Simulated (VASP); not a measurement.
A run of VASP 6.6.1:

INCAR

```
SYSTEM = Pt
PREC = Accurate
ENCUT = 500
EDIFF = 1E-6
ISMEAR = 0
SIGMA = 0.05
LREAL = .False.
LASPH = .True.
NELM = 120
ALGO = Normal
ISIF = 2
LWAVE = .False.
LCHARG = .False.
GGA = PE
NBANDS = 11
GGA_COMPAT = .False.
```

Contents of KPOINTS:

```
regular mesh
0
Gamma
  18 18 18
  0 0 0
```

Contents of POSCAR:

```
Pt
1.0
    0.0000000000      1.9609000000      1.9609000000
    1.9609000000      0.0000000000      1.9609000000
    1.9609000000      1.9609000000      0.0000000000
Pt
1
Direct
    0.0000000000      0.0000000000      0.0000000000
```

Potentials or basis: VASP PAW PBE potentials, release 64 (Pt).

The run is started by

```sh
$ cat potpaw_PBE.64/Pt/POTCAR > POTCAR
$ mpirun -np 1 vasp_std > vasp.out
```

Hardware: 1 thread of Intel Xeon 8481C (shared host).

**Question.** Estimate the wall time of this run.

**Answer.** Wall time 22 s on 1 thread of Intel Xeon 8481C, on a shared host, peak memory 0.15 GiB. Counts: scf iterations 11, k points 195.
